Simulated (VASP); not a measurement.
# MgS (P4_2/mnm) in VASP: single point with PBE

Aim: the single point of MgS with PBE.

All numbers are computed with VASP 6.6.1; they aren't measurements. Logs are shortened: lines on timing, memory, paths and dates and some standing lists are left out, and cuts for length are marked.

### Step 1. The cell of the first run

Symmetry: P4_2/mnm, No. 136, tetragonal system. Conventional cell: a = 6.877 Å, b = 6.877 Å, c = 4.080 Å, α = 90.00°, β = 90.00°, γ = 90.00°. Mg (site symmetry m2m) has 4 S at 2.45 to 2.48 Å within 3.2 Å. S (site symmetry m2m) has 4 Mg at 2.45 to 2.48 Å within 3.2 Å.

### Step 2. Single point, PBE

File POSCAR:

```
MgS
1.0
    6.8773205027      0.0000000000      0.0000000000
    0.0000000000      6.8773205027      0.0000000000
    0.0000000000      0.0000000000      4.0798208312
Mg S
4 4
Direct
    0.6732446447      0.6732446447      0.0000000000
    0.8267553553      0.1732446447      0.5000000000
    0.3267553553      0.3267553553      0.0000000000
    0.1732446447      0.8267553553      0.5000000000
    0.8122174204      0.8122174204      0.5000000000
    0.6877825796      0.3122174204      0.0000000000
    0.1877825796      0.1877825796      0.5000000000
    0.3122174204      0.6877825796      0.0000000000
```

File INCAR.step1:

```
ALGO = Normal
EDIFF = 1E-6
ENCUT = 520
GGA = PE
ISIF = 2
ISMEAR = 0
LASPH = T
LCHARG = T
LREAL = F
LWAVE = F
NBANDS = 26
NELM = 60
PREC = Accurate
SIGMA = 0.02
```

File KPOINTS.step1:

```
k-points
0
Gamma
  4 4 6
```

File INCAR.step2:

```
ALGO = Normal
EDIFF = 1E-6
ENCUT = 520
GGA = PE
ICHARG = 11
ISIF = 2
ISMEAR = -5
LASPH = T
LCHARG = F
LORBIT = 10
LREAL = F
LWAVE = F
NBANDS = 26
NEDOS = 1001
NELM = 60
PREC = Accurate
SIGMA = 0.02
```

File KPOINTS.step2:

```
k-points
0
Gamma
  6 6 9
```

Potentials or basis: VASP PAW PBE potentials, release 64 (Mg, S).

Launch:

```sh
cat potpaw_PBE.64/Mg/POTCAR potpaw_PBE.64/S/POTCAR > POTCAR
cp INCAR.step1 INCAR
cp KPOINTS.step1 KPOINTS
mpirun -np 1 vasp_std > vasp.out
cp INCAR.step2 INCAR
cp KPOINTS.step2 KPOINTS
mpirun -np 1 vasp_std > vasp.out
```

OUTCAR:

```text
EDIFF = 1E-6
   ENCUT = 520
   GGA = PE
   ICHARG = 11
   ISIF = 2
   ISMEAR = -5
   LASPH = T
   LORBIT = 10
   LREAL = F
   NELM = 60
   PREC = Accurate

 ion  position               nearest neighbor table
   1  0.673  0.673  0.000-   5 2.45   5 2.45   8 2.48   6 2.48   3 3.37
   2  0.827  0.173  0.500-   6 2.45   6 2.45   7 2.48   5 2.48   4 3.37
   3  0.327  0.327  0.000-   7 2.45   7 2.45   8 2.48   6 2.48   1 3.37
   4  0.173  0.827  0.500-   8 2.45   8 2.45   5 2.48   7 2.48   2 3.37
   5  0.812  0.812  0.500-   1 2.45   1 2.45   4 2.48   2 2.48
   6  0.688  0.312  0.000-   2 2.45   2 2.45   3 2.48   1 2.48
   7  0.188  0.188  0.500-   3 2.45   3 2.45   4 2.48   2 2.48
   8  0.312  0.688  0.000-   4 2.45   4 2.45   1 2.48   3 2.48

  LATTYP: Found a simple tetragonal cell.
 ALAT       =     6.8773205027
 C/A-ratio  =     0.5932282536

  Lattice vectors:

 A1 = (   6.8773205027,   0.0000000000,   0.0000000000)
 A2 = (   0.0000000000,   6.8773205027,   0.0000000000)
 A3 = (   0.0000000000,   0.0000000000,   4.0798208312)

Analysis of symmetry for initial positions (statically):
=====================================================================
 Subroutine PRICEL returns:
 Original cell was already a primitive cell.

 Routine SETGRP: Setting up the symmetry group for a
 simple tetragonal supercell.

 Subroutine GETGRP returns: Found 16 space group operations
 (whereof  8 operations were pure point group operations)
 out of a pool of 16 trial point group operations.

The static configuration has the point symmetry D_2h.
 The point group associated with its full space group is D_4h.

Analysis of symmetry for dynamics (positions and initial velocities):
=====================================================================
 Subroutine PRICEL returns:
 Original cell was already a primitive cell.

 Routine SETGRP: Setting up the symmetry group for a
 simple tetragonal supercell.

 Subroutine GETGRP returns: Found 16 space group operations
 (whereof  8 operations were pure point group operations)
 out of a pool of 16 trial point group operations.

The dynamic configuration has the point symmetry D_2h.
 The point group associated with its full space group is D_4h.

 Subroutine INISYM returns: Found 16 space group operations
 (whereof  8 operations are pure point group operations),
 and found     1 'primitive' translations

----------------------------------------------------------------------------------------

                                     Primitive cell

  volume of cell :     192.9655

  direct lattice vectors                    reciprocal lattice vectors
     6.877320503  0.000000000  0.000000000     0.145405467  0.000000000  0.000000000
     0.000000000  6.877320503  0.000000000     0.000000000  0.145405467  0.000000000
     0.000000000  0.000000000  4.079820831     0.000000000  0.000000000  0.245108803

  length of vectors
     6.877320503  6.877320503  4.079820831     0.145405467  0.145405467  0.245108803

  position of ions in fractional coordinates (direct lattice)
     0.673244645  0.673244645  0.000000000
     0.826755355  0.173244645  0.500000000
     0.326755355  0.326755355  0.000000000
     0.173244645  0.826755355  0.500000000
     0.812217420  0.812217420  0.500000000
     0.687782580  0.312217420  0.000000000
     0.187782580  0.187782580  0.500000000
     0.312217420  0.687782580  0.000000000

  ion indices of the primitive-cell ions
   primitive index   ion index
                 1           1
                 2           2
                 3           3
                 4           4
                 5           5
                 6           6
                 7           7
                 8           8

----------------------------------------------------------------------------------------

 KPOINTS: k-points

Automatic generation of k-mesh.
 Grid dimensions read from file:
 generate k-points for:    6    6    9

 Generating k-lattice:

  Cartesian coordinates                     Fractional coordinates (reciprocal lattice)
     0.024234245  0.000000000  0.000000000     0.166666667  0.000000000  0.000000000
     0.000000000  0.024234245  0.000000000     0.000000000  0.166666667  0.000000000
     0.000000000  0.000000000  0.027234311     0.000000000  0.000000000  0.111111111

  Length of vectors
     0.024234245  0.024234245  0.027234311

  Shift w.r.t. Gamma in fractional coordinates (k-lattice)
     0.000000000  0.000000000  0.000000000

 TETIRR: Found    489 inequivalent tetrahedra from     1944

 Subroutine IBZKPT returns following result:
 ===========================================

 Found     50 irreducible k-points:

 Following reciprocal coordinates:
            Coordinates               Weight
  0.000000  0.000000  0.000000      1.000000
  0.166667  0.000000  0.000000      4.000000
  0.333333  0.000000  0.000000      4.000000
  0.500000  0.000000  0.000000      2.000000
  0.166667  0.166667  0.000000      4.000000
  0.333333  0.166667  0.000000      8.000000
[... 16 lines left out ...]
  0.333333  0.000000  0.222222      8.000000
  0.500000  0.000000  0.222222      4.000000
 [... further k-points ...]
   k-points           NKPTS =     50   k-points in BZ     NKDIM =     50   number of bands    NBANDS=     26
   number of dos      NEDOS =   1001   number of ions     NIONS =      8
   total plane-waves  NPLWV =  87480
   dimension x,y,z NGX =    54 NGY =   54 NGZ =   30
   dimension x,y,z NGXF=   108 NGYF=  108 NGZF=   60
   ions per type =               4   4
   NGX,Y,Z   is equivalent  to a cutoff of  13.05, 13.05, 12.22 a.u.
   NGXF,Y,Z  is equivalent  to a cutoff of  26.11, 26.11, 24.45 a.u.
 SYSTEM =  unknown system
   PREC   = accura    normal or accurate (medium, high low for compatibility)
   ISTART =      0    job   : 0-new  1-cont  2-samecut
   ICHARG =     11    charge: 1-file 2-atom 10-const
   ISPIN  =      1    spin polarized calculation?
   LNONCOLLINEAR =      F non collinear calculations
   LSORBIT =      F    spin-orbit coupling
   LASPH  =      T    aspherical Exc in radial PAW
   ENCUT  =  520.0 eV  38.22 Ry    6.18 a.u.  12.79 12.79  7.59*2*pi/ulx,y,z
   NELM   =     60;   NELMIN=  2; NELMDL=  0     # of ELM steps
   EDIFF  = 0.1E-05   stopping-criterion for ELM
   LREAL  =      F    real-space projection
   EDIFFG = 0.1E-04   stopping-criterion for IOM
   NSW    =      0    number of steps for IOM
   IBRION =     -1    ionic relax: 0-MD 1-quasi-New 2-CG
   NFREE  =      0    steps in history (QN), initial steepest desc. (CG)
   ISIF   =      2    stress and relaxation
   ISYM   =      2    0-nonsym 1-usesym 2-fastsym
   POTIM  = 0.5000    time-step for ionic-motion
   TEBEG  =    0.0;   TEEND  =   0.0 temperature during run
   PSTRESS=    0.0 pullay stress
   NELECT =      32.0000    total number of electrons
   NUPDOWN=      -1.0000    fix difference up-down
   EMIN   =  10.00;   EMAX   =-10.00  energy-range for DOS
   EFERMI =   0.00;   METHOD = LEGACY
   ISMEAR =    -5;   SIGMA  =   0.02  broadening in eV -4-tet -1-fermi 0-gaus
   EFERMI_NEDOS =   21; number of points for ismear=-14 and -15
   IALGO  =     38    algorithm
   IMIX   =      4    mixing-type and parameters
     AMIX     =   0.40;   BMIX     =  1.00
     AMIX_MAG =   1.60;   BMIX_MAG =  1.00
  volume/ion in A,a.u.               =      24.12       162.77
  Fermi-wavevector in a.u.,A,eV,Ry     =   0.899425  1.699667 11.006641  0.808965
  Thomas-Fermi vector in A             =   2.022257
   LORBIT       =     10    0 simple, 1 ext, 2 COOP (PROOUT), +10 PAW based schemes
   GGA     = PE    functional components
   LHFCALC =     F    Hartree Fock is set to
   AEXX    =    0.0000 exact exchange contribution
   IVDW    =     0    specifies the selected vdW correction
   LEPSILON=     F    determine dielectric tensor
   LRPA    =     F    only Hartree local field effects (RPA)
 non-spin polarized calculation
 Fermi weights with tetrahedron method with Bloechl corrections
  energy-cutoff  :      520.00
  volume of cell :      192.97
 maximum number of plane-waves:      5230
 NGX is ok and might be reduce to    54

 number of electron      31.9999996 magnetization

 Free energy of the ion-electron system (eV)
  ---------------------------------------------------
  ext. energy  EPLUGINS =         0.00000000
  ---------------------------------------------------
  free energy    TOTEN  =       -33.77412696 eV

  energy without entropy =      -33.77412696  energy(sigma->0) =      -33.77412696

 E-fermi :   0.7594     XC(G=0):  -8.0821

 val. band max:        0.7528440863   @ k =   0.0000   0.0000   0.0000
 cond. band min:       4.1006078288   @ k =   0.0000   0.0000   0.0000
 fundamental gap:      3.3477637425
 Fermi energy:         0.7594296180

 k-point     1 :       0.0000    0.0000    0.0000
  band No.  band energies     occupation
      1     -10.5338      2.00000
      2      -9.8719      2.00000
      3      -9.8719      2.00000
      4      -9.7679      2.00000
      5      -2.6721      2.00000
      6      -1.5453      2.00000
[... 18 lines left out ...]
     25       8.6524      0.00000
     26       9.1076      0.00000

 k-point     2 :       0.1667    0.0000    0.0000
  band No.  band energies     occupation
      1     -10.5007      2.00000
      2      -9.9531      2.00000
      3      -9.8575      2.00000
      4      -9.7423      2.00000
      5      -2.6137      2.00000
      6      -1.5532      2.00000
[... 18 lines left out ...]
     25       8.4590      0.00000
[... 608 lines left out ...]
     25       8.2698      0.00000
     26       8.3134      0.00000

 k-point    24 :       0.5000    0.0000    0.2222
  band No.  band energies     occupation
      1     -10.1470      2.00000
      2     -10.1470      2.00000
      3      -9.7250      2.00000
      4      -9.7250      2.00000
      5      -2.0426      2.00000
      6      -2.0426      2.00000
[... 18 lines left out ...]
     25       8.2853      0.00000
     26       8.2955      0.00000

 [... further k-points ...]
[... 5 lines left out ...]
  --------------------------------------------------------------------------------------
  -------------------------------------------------------------------------------------
  Total       -0.1686809     -0.1686809     -0.1919631      0.0000000      0.0000000      0.0000000
  in kB       -1.4005444     -1.4005444     -1.5938547      0.0000000      0.0000000      0.0000000
  external PRESSURE =      -1.4649812 kB  Pullay stress =       0.0000000 kB

 VOLUME and BASIS-vectors are now :
 -----------------------------------------------------------------------------
  energy-cutoff  :      520.00
  volume of cell :      192.97
      direct lattice vectors                 reciprocal lattice vectors
     6.877320503  0.000000000  0.000000000     0.145405467  0.000000000  0.000000000
     0.000000000  6.877320503  0.000000000     0.000000000  0.145405467  0.000000000
     0.000000000  0.000000000  4.079820831     0.000000000  0.000000000  0.245108803

 POSITION                                       TOTAL-FORCE (eV/Angst)
 -----------------------------------------------------------------------------------
      4.63012      4.63012      0.00000        -0.002960     -0.002960      0.000000
      5.68586      1.19146      2.03991         0.002960     -0.002960      0.000000
      2.24720      2.24720      0.00000         0.002960      0.002960      0.000000
      1.19146      5.68586      2.03991        -0.002960      0.002960      0.000000
      5.58588      5.58588      2.03991         0.000728      0.000728      0.000000
      4.73010      2.14722      0.00000        -0.000728      0.000728      0.000000
      1.29144      1.29144      2.03991        -0.000728     -0.000728      0.000000
      2.14722      4.73010      0.00000         0.000728     -0.000728      0.000000
 -----------------------------------------------------------------------------------
    total drift:                                0.000000      0.000000     -0.000000

  FREE ENERGIE OF THE ION-ELECTRON SYSTEM (eV)
  ---------------------------------------------------
  free  energy   TOTEN  =       -33.7741269606 eV

  energy  without entropy=      -33.7741269606  energy(sigma->0) =      -33.77412696

 total charge

# of ion       s       p       d       tot
------------------------------------------
    1        0.161   0.139   0.037   0.338
    2        0.161   0.139   0.037   0.338
    3        0.161   0.139   0.037   0.338
    4        0.161   0.139   0.037   0.338
    5        1.309   2.500   0.000   3.809
    6        1.309   2.500   0.000   3.809
    7        1.309   2.500   0.000   3.809
    8        1.309   2.500   0.000   3.809
--------------------------------------------------
tot          5.879  10.558   0.148  16.585
```

It took 3.8 min on 1 thread of Intel Xeon Platinum 8259CL at 2.50GHz (Skylake/Cascade Lake), shared host; peak memory 0.38 GiB.

What came out:

* Valence electrons inside the program's atomic spheres: Mg 0.34; S 3.81
